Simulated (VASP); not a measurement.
# BN in VASP: notebook

Aim: see how the results for BN move with the level of theory and the settings. Levels: LDA, PBEsol, RPBE. Tasks: single point.

Everything below comes from runs of VASP 6.6.1. Logs are shortened: lines on timing, memory, paths and dates and some standing lists are left out, and cuts for length are marked.

## Step 1: The cell of the first run

The cell holds a slab with vacuum, 8 atoms: a = 2.504 Å, b = 2.504 Å, c = 24.992 Å, α = 90.00°, β = 90.00°, γ = 120.00°.

## Step 2: Single point, LDA

POSCAR reads:

```
BN
1.0
    2.5039917043      0.0000000000      0.0000000000
   -1.2519958521      2.1685204268      0.0000000000
    0.0000000000      0.0000000000     24.9918000000
B N
4 4
Direct
    0.6666666667      0.3333333334      0.3000984323
    0.3333333333      0.6666666666      0.4333661441
    0.6666666667      0.3333333334      0.5666338559
    0.3333333333      0.6666666666      0.6999015677
    0.3333333333      0.6666666666      0.3000984323
    0.6666666667      0.3333333334      0.4333661441
    0.3333333333      0.6666666666      0.5666338559
    0.6666666667      0.3333333334      0.6999015677
```

INCAR.step1 reads:

```
SYSTEM = BN
  PREC = Accurate
  ENCUT = 520
  EDIFF = 1E-6
  ISMEAR = -1
  SIGMA = 0.05
  LREAL = .FALSE.
  LASPH = .TRUE.
  NELM = 100
  ALGO = Normal
  ISIF = 2
  LWAVE = .FALSE.
  LCHARG = .TRUE.
  LDIPOL = .TRUE.
  IDIPOL = 3
  DIPOL = 0.5 0.5 0.500
  GGA = CA
  NBANDS = 26
```

KPOINTS.step1 reads:

```
Automatic mesh
0
G
  12 12 1
  0 0 0
```

INCAR.step2 reads:

```
SYSTEM = BN
  PREC = Accurate
  ENCUT = 520
  EDIFF = 1E-6
  ISMEAR = -5
  SIGMA = 0.05
  LREAL = .FALSE.
  LASPH = .TRUE.
  NELM = 100
  ALGO = Normal
  ISIF = 2
  LWAVE = .FALSE.
  LCHARG = .FALSE.
  LDIPOL = .TRUE.
  IDIPOL = 3
  DIPOL = 0.5 0.5 0.500
  GGA = CA
  LORBIT = 11
  NBANDS = 26
  NEDOS = 2001
  ICHARG = 11
```

KPOINTS.step2 reads:

```
Automatic mesh
0
G
  18 18 1
  0 0 0
```

Potentials or basis: VASP PAW LDA potentials, release 64 (B, N).

The run is started by

```console
cat potpaw_LDA.64/B/POTCAR potpaw_LDA.64/N/POTCAR > POTCAR
cp INCAR.step1 INCAR
cp KPOINTS.step1 KPOINTS
mpirun -np 1 vasp_std > vasp.out
cp INCAR.step2 INCAR
cp KPOINTS.step2 KPOINTS
mpirun -np 1 vasp_std > vasp.out
```

OUTCAR:

```text
SYSTEM = BN
   PREC = Accurate
   ENCUT = 520
   EDIFF = 1E-6
   ISMEAR = -5
   LREAL = .FALSE.
   LASPH = .TRUE.
   NELM = 100
   ISIF = 2
   GGA = CA
   LORBIT = 11
   ICHARG = 11

 ion  position               nearest neighbor table
   1  0.667  0.333  0.300-   5 1.45   5 1.45   5 1.45
   2  0.333  0.667  0.433-   6 1.45   6 1.45   6 1.45
   3  0.667  0.333  0.567-   7 1.45   7 1.45   7 1.45
   4  0.333  0.667  0.700-   8 1.45   8 1.45   8 1.45
   5  0.333  0.667  0.300-   1 1.45   1 1.45   1 1.45
   6  0.667  0.333  0.433-   2 1.45   2 1.45   2 1.45
   7  0.333  0.667  0.567-   3 1.45   3 1.45   3 1.45
   8  0.667  0.333  0.700-   4 1.45   4 1.45   4 1.45

  LATTYP: Found a hexagonal cell.
 ALAT       =     2.5039917043
 C/A-ratio  =     9.9807838649

  Lattice vectors:

 A1 = (   2.5039917043,   0.0000000000,   0.0000000000)
 A2 = (  -1.2519958521,   2.1685204268,   0.0000000000)
 A3 = (   0.0000000000,   0.0000000000,  24.9918000000)

Analysis of symmetry for initial positions (statically):
=====================================================================
 Subroutine PRICEL returns:
 Original cell was already a primitive cell.

 Routine SETGRP: Setting up the symmetry group for a
 hexagonal supercell.

 Subroutine GETGRP returns: Found 12 space group operations
 (whereof 12 operations were pure point group operations)
 out of a pool of 24 trial point group operations.

The static configuration has the point symmetry D_3d.

Analysis of symmetry for dynamics (positions and initial velocities):
=====================================================================
 Subroutine PRICEL returns:
 Original cell was already a primitive cell.

 Routine SETGRP: Setting up the symmetry group for a
 hexagonal supercell.

 Subroutine GETGRP returns: Found 12 space group operations
 (whereof 12 operations were pure point group operations)
 out of a pool of 24 trial point group operations.

The dynamic configuration has the point symmetry D_3d.

 Subroutine INISYM returns: Found 12 space group operations
 (whereof 12 operations are pure point group operations),
 and found     1 'primitive' translations

----------------------------------------------------------------------------------------

                                     Primitive cell

  volume of cell :     135.7044

  direct lattice vectors                    reciprocal lattice vectors
     2.503991704  0.000000000  0.000000000     0.399362345  0.230571958  0.000000000
    -1.251995852  2.168520427  0.000000000     0.000000000  0.461143915  0.000000000
     0.000000000  0.000000000 24.991800000     0.000000000  0.000000000  0.040013124

  length of vectors
     2.503991704  2.503991704 24.991800000     0.461143915  0.461143915  0.040013124

  position of ions in fractional coordinates (direct lattice)
     0.666666667  0.333333333  0.300098432
     0.333333333  0.666666667  0.433366144
     0.666666667  0.333333333  0.566633856
     0.333333333  0.666666667  0.699901568
     0.333333333  0.666666667  0.300098432
     0.666666667  0.333333333  0.433366144
     0.333333333  0.666666667  0.566633856
     0.666666667  0.333333333  0.699901568

  ion indices of the primitive-cell ions
   primitive index   ion index
                 1           1
                 2           2
                 3           3
                 4           4
                 5           5
                 6           6
                 7           7
                 8           8

----------------------------------------------------------------------------------------

 KPOINTS: Automatic mesh

Automatic generation of k-mesh.
 Grid dimensions read from file:
 generate k-points for:   18   18    1

 Generating k-lattice:

  Cartesian coordinates                     Fractional coordinates (reciprocal lattice)
     0.022186797  0.012809553  0.000000000     0.055555556  0.000000000  0.000000000
     0.000000000  0.025619106  0.000000000     0.000000000  0.055555556  0.000000000
     0.000000000  0.000000000  0.040013124     0.000000000  0.000000000  1.000000000

  Length of vectors
     0.025619106  0.025619106  0.040013124

  Shift w.r.t. Gamma in fractional coordinates (k-lattice)
     0.000000000  0.000000000  0.000000000

 TETIRR: Found    169 inequivalent tetrahedra from     1944

 Subroutine IBZKPT returns following result:
 ===========================================

 Found     37 irreducible k-points:

 Following reciprocal coordinates:
            Coordinates               Weight
  0.000000  0.000000  0.000000      1.000000
  0.055556  0.000000  0.000000      6.000000
  0.111111  0.000000  0.000000      6.000000
  0.166667  0.000000  0.000000      6.000000
  0.222222  0.000000  0.000000      6.000000
  0.277778  0.000000  0.000000      6.000000
[... 16 lines left out ...]
  0.333333  0.111111  0.000000     12.000000
  0.388889  0.111111  0.000000     12.000000
 [... further k-points ...]
   k-points           NKPTS =     37   k-points in BZ     NKDIM =     37   number of bands    NBANDS=     26
   number of dos      NEDOS =   2001   number of ions     NIONS =      8
   total plane-waves  NPLWV =  76800
   dimension x,y,z NGX =    20 NGY =   20 NGZ =  192
   dimension x,y,z NGXF=    40 NGYF=   40 NGZF=  384
   ions per type =               4   4
   NGX,Y,Z   is equivalent  to a cutoff of  13.28, 13.28, 12.77 a.u.
   NGXF,Y,Z  is equivalent  to a cutoff of  26.56, 26.56, 25.54 a.u.
 SYSTEM =  BN
   PREC   = accura    normal or accurate (medium, high low for compatibility)
   ISTART =      0    job   : 0-new  1-cont  2-samecut
   ICHARG =     11    charge: 1-file 2-atom 10-const
   ISPIN  =      1    spin polarized calculation?
   LNONCOLLINEAR =      F non collinear calculations
   LSORBIT =      F    spin-orbit coupling
   LASPH  =      T    aspherical Exc in radial PAW
   ENCUT  =  520.0 eV  38.22 Ry    6.18 a.u.   4.66  4.66 46.47*2*pi/ulx,y,z
   NELM   =    100;   NELMIN=  2; NELMDL=  0     # of ELM steps
   EDIFF  = 0.1E-05   stopping-criterion for ELM
   LREAL  =      F    real-space projection
   EDIFFG = 0.1E-04   stopping-criterion for IOM
   NSW    =      0    number of steps for IOM
   IBRION =     -1    ionic relax: 0-MD 1-quasi-New 2-CG
   NFREE  =      0    steps in history (QN), initial steepest desc. (CG)
   ISIF   =      2    stress and relaxation
   ISYM   =      2    0-nonsym 1-usesym 2-fastsym
   POTIM  = 0.5000    time-step for ionic-motion
   TEBEG  =    0.0;   TEEND  =   0.0 temperature during run
   PSTRESS=    0.0 pullay stress
   NELECT =      32.0000    total number of electrons
   NUPDOWN=      -1.0000    fix difference up-down
   EMIN   =  10.00;   EMAX   =-10.00  energy-range for DOS
   EFERMI =   0.00;   METHOD = LEGACY
   ISMEAR =    -5;   SIGMA  =   0.05  broadening in eV -4-tet -1-fermi 0-gaus
   EFERMI_NEDOS =   21; number of points for ismear=-14 and -15
   IALGO  =     38    algorithm
   IMIX   =      4    mixing-type and parameters
     AMIX     =   0.40;   BMIX     =  1.00
     AMIX_MAG =   1.60;   BMIX_MAG =  1.00
  volume/ion in A,a.u.               =      16.96       114.47
  Fermi-wavevector in a.u.,A,eV,Ry     =   1.011409  1.911286 13.918057  1.022948
  Thomas-Fermi vector in A             =   2.144457
   LORBIT       =     11    0 simple, 1 ext, 2 COOP (PROOUT), +10 PAW based schemes
   GGA     = CA    functional components
   LHFCALC =     F    Hartree Fock is set to
   AEXX    =    0.0000 exact exchange contribution
   IVDW    =     0    specifies the selected vdW correction
   LEPSILON=     F    determine dielectric tensor
   LRPA    =     F    only Hartree local field effects (RPA)
 non-spin polarized calculation
 Fermi weights with tetrahedron method with Bloechl corrections
  energy-cutoff  :      520.00
  volume of cell :      135.70
 maximum number of plane-waves:      3693
 NGX is ok and might be reduce to    20

 number of electron      32.0000003 magnetization

 dipolmoment           0.000000      0.000000     -0.000000 electrons x Angstroem

 Free energy of the ion-electron system (eV)
  ---------------------------------------------------
  ext. energy  EPLUGINS =         0.00000000
  ---------------------------------------------------
  free energy    TOTEN  =       -77.09020516 eV

  energy without entropy =      -77.09020516  energy(sigma->0) =      -77.09020516

 E-fermi :  -1.7065     XC(G=0):  -5.9199

 val. band max:       -1.7161660549   @ k =   0.3333   0.2778   0.0000
 cond. band min:       2.4126698638   @ k =   0.5000   0.0000   0.0000
 fundamental gap:      4.1288359187
 Fermi energy:        -1.7064893419

 k-point     1 :       0.0000    0.0000    0.0000
  band No.  band energies     occupation
      1     -19.2944      2.00000
      2     -19.2173      2.00000
      3     -19.1220      2.00000
      4     -19.0452      2.00000
      5      -7.8756      2.00000
      6      -7.3847      2.00000
[... 18 lines left out ...]
     25       9.4410      0.00000
     26       9.7647      0.00000
[... 644 lines left out ...]
      4     -16.0628      2.00000
      5     -10.2043      2.00000
      6     -10.1857      2.00000
[... 18 lines left out ...]
     25      10.2898      0.00000
     26      10.3201      0.00000

 [... further k-points ...]

------------------------ aborting loop because EDIFF is reached ----------------------------------------

 vacuum level on the upper side and lower side of the slab       (xc-potential included)        -0.117        -0.117

  FORCE on cell =-STRESS in cart. coord.  units (eV):
  Direction    XX          YY          ZZ          XY          YZ          ZX
  --------------------------------------------------------------------------------------
  -------------------------------------------------------------------------------------
  Total       -2.7022098     -2.7022098     -0.2896281     -0.0000000      0.0000000      0.0000000
  in kB      -31.9033076    -31.9033076     -3.4194586     -0.0000000      0.0000000      0.0000000
  external PRESSURE =     -22.4086913 kB  Pullay stress =       0.0000000 kB

 VOLUME and BASIS-vectors are now :
 -----------------------------------------------------------------------------
  energy-cutoff  :      520.00
  volume of cell :      135.70
      direct lattice vectors                 reciprocal lattice vectors
     2.503991704  0.000000000  0.000000000     0.399362345  0.230571958  0.000000000
    -1.251995852  2.168520427  0.000000000     0.000000000  0.461143915  0.000000000
     0.000000000  0.000000000 24.991800000     0.000000000  0.000000000  0.040013124

 POSITION                                       TOTAL-FORCE (eV/Angst)
 -----------------------------------------------------------------------------------
      1.25200      0.72284      7.50000         0.000000      0.000000      0.044040
      0.00000      1.44568     10.83060         0.000000      0.000000      0.000339
      1.25200      0.72284     14.16120         0.000000     -0.000000     -0.000339
      0.00000      1.44568     17.49180         0.000000     -0.000000     -0.044040
      0.00000      1.44568      7.50000         0.000000      0.000000     -0.024467
      1.25200      0.72284     10.83060        -0.000000      0.000000     -0.000671
      0.00000      1.44568     14.16120        -0.000000      0.000000      0.000671
      1.25200      0.72284     17.49180        -0.000000      0.000000      0.024467
 -----------------------------------------------------------------------------------
    total drift:                                0.000000      0.000000     -0.000000

  FREE ENERGIE OF THE ION-ELECTRON SYSTEM (eV)
  ---------------------------------------------------
  free  energy   TOTEN  =       -77.0902051560 eV

  energy  without entropy=      -77.0902051560  energy(sigma->0) =      -77.09020516

 vacuum level on the upper side and lower side of the slab         4.296         4.296

 total charge

# of ion       s       p       d       tot
------------------------------------------
    1        0.740   1.438   0.000   2.178
    2        0.740   1.437   0.000   2.177
    3        0.740   1.437   0.000   2.177
    4        0.740   1.438   0.000   2.178
    5        1.213   2.767   0.000   3.980
    6        1.214   2.766   0.000   3.980
    7        1.214   2.766   0.000   3.980
    8        1.213   2.767   0.000   3.980
--------------------------------------------------
tot          7.814  16.815   0.000  24.629
```

It took 92 s on 1 thread of Intel Xeon 6975P-C (Granite Rapids), shared host; peak memory 0.24 GiB.

What came out:

- Valence electrons inside the program's atomic spheres: B 2.18; N 3.98

## Step 3: Single point, PBEsol

POSCAR is that of step 2.

INCAR.step1 reads:

```
  ALGO = Normal
  DIPOL = 0.5 0.5 0.500
  EDIFF = 1E-6
  ENCUT = 520
  GGA = PS
  IDIPOL = 3
  ISIF = 2
  ISMEAR = -1
  LASPH = T
  LCHARG = T
  LDIPOL = T
  LREAL = F
  LWAVE = F
  NBANDS = 26
  NELM = 100
  PREC = Accurate
  SIGMA = 0.05
```

KPOINTS.step1 reads:

```
k-points
0
Gamma
  12 12 1
```

INCAR.step2 reads:

```
  ALGO = Normal
  DIPOL = 0.5 0.5 0.500
  EDIFF = 1E-6
  ENCUT = 520
  GGA = PS
  ICHARG = 11
  IDIPOL = 3
  ISIF = 2
  ISMEAR = -5
  LASPH = T
  LCHARG = F
  LDIPOL = T
  LORBIT = 11
  LREAL = F
  LWAVE = F
  NBANDS = 26
  NEDOS = 1001
  NELM = 100
  PREC = Accurate
  SIGMA = 0.05
```

KPOINTS.step2 reads:

```
k-points
0
Gamma
  18 18 1
```

Potentials or basis: VASP PAW PBE potentials, release 64 (B, N).

The run is started by

```console
cat potpaw_PBE.64/B/POTCAR potpaw_PBE.64/N/POTCAR > POTCAR
cp INCAR.step1 INCAR
cp KPOINTS.step1 KPOINTS
mpirun -np 1 vasp_std > vasp.out
cp INCAR.step2 INCAR
cp KPOINTS.step2 KPOINTS
mpirun -np 1 vasp_std > vasp.out
```

Wall time 98 s (1 thread of Intel Xeon 6975P-C (Granite Rapids), shared host); peak memory 0.3 GiB.

The run converged. Its results:

- Valence electrons inside the program's atomic spheres: B 2.17; N 4.01

Levels at points of the mesh, in eV from the valence-band top:
```
           k point  band 12  band 13  band 14  band 15  band 16  band 17  band 18  band 19  band 20  band 21
(0.00, 0.00, 0.00)    -1.31    -1.30    -1.30    -1.29    -1.29     4.90     5.17     5.86     6.64     6.99
(0.50, 0.00, 0.00)    -4.09    -1.37    -1.09    -0.77    -0.54     4.22     4.47     4.91     5.36     9.52
```

Caveat: the PAW data sets were made with another functional, which shifts forces and pressure a little.

## Step 4: Single point, RPBE

POSCAR is that of step 3.

INCAR.step1 reads:

```
SYSTEM = BN
PREC     = Accurate       ! precision mode
ENCUT    = 520            ! plane-wave cutoff, eV
EDIFF    = 1E-7           ! SCF threshold, eV
ISMEAR   = -1             ! smearing method
SIGMA    = 0.05           ! smearing width, eV
LREAL    = .FALSE.        ! projectors in reciprocal space
LASPH    = .TRUE.         ! aspherical terms in the spheres
NELM     = 60             ! most SCF steps
ALGO     = Normal         ! electronic algorithm
ISIF     = 2              ! what is computed and relaxed
LWAVE    = .FALSE.        ! write WAVECAR
LCHARG   = .TRUE.         ! write CHGCAR
LDIPOL   = .TRUE.       
IDIPOL   = 3            
DIPOL    = 0.5 0.5 0.500
GGA      = RP             ! functional
NBANDS   = 26             ! bands
```

KPOINTS.step1 reads:

```
regular mesh
0
G
  12 12 1
  0 0 0
```

INCAR.step2 reads:

```
SYSTEM = BN
PREC     = Accurate       ! precision mode
ENCUT    = 520            ! plane-wave cutoff, eV
EDIFF    = 1E-7           ! SCF threshold, eV
ISMEAR   = -5             ! smearing method
SIGMA    = 0.05           ! smearing width, eV
LREAL    = .FALSE.        ! projectors in reciprocal space
LASPH    = .TRUE.         ! aspherical terms in the spheres
NELM     = 60             ! most SCF steps
ALGO     = Normal         ! electronic algorithm
ISIF     = 2              ! what is computed and relaxed
LWAVE    = .FALSE.        ! write WAVECAR
LCHARG   = .FALSE.        ! write CHGCAR
LDIPOL   = .TRUE.       
IDIPOL   = 3            
DIPOL    = 0.5 0.5 0.500
GGA      = RP             ! functional
LORBIT   = 11             ! projections on sites
NBANDS   = 26             ! bands
NEDOS    = 2001           ! points of the DOS
ICHARG   = 11             ! starting density
```

KPOINTS.step2 reads:

```
regular mesh
0
G
  18 18 1
  0 0 0
```

The run is started by

```console
cat potpaw_PBE.64/B/POTCAR potpaw_PBE.64/N/POTCAR > POTCAR
cp INCAR.step1 INCAR
cp KPOINTS.step1 KPOINTS
mpirun -np 1 vasp_std > vasp.out
cp INCAR.step2 INCAR
cp KPOINTS.step2 KPOINTS
mpirun -np 1 vasp_std > vasp.out
```

It took 1.8 min on 1 thread of Intel Xeon 6975P-C (Granite Rapids), shared host; peak memory 0.29 GiB.

The run converged. Its results:

```yaml
Valence_electrons_inside_the_program's_atomic_spheres: B 2.18; N 4.03
```

Levels at points of the mesh, in eV from the valence-band top:
```csv
k point,band 13,band 14,band 15,band 16,band 17,band 18,band 19,band 20
"(0.00, 0.00, 0.00)",-1.29,-1.29,-1.29,-1.29,4.84,4.96,5.97,6.60
"(0.50, 0.00, 0.00)",-1.32,-1.06,-0.75,-0.53,4.43,4.67,5.07,5.48
```

Caveat: the PAW data sets were made with another functional, which shifts forces and pressure a little.
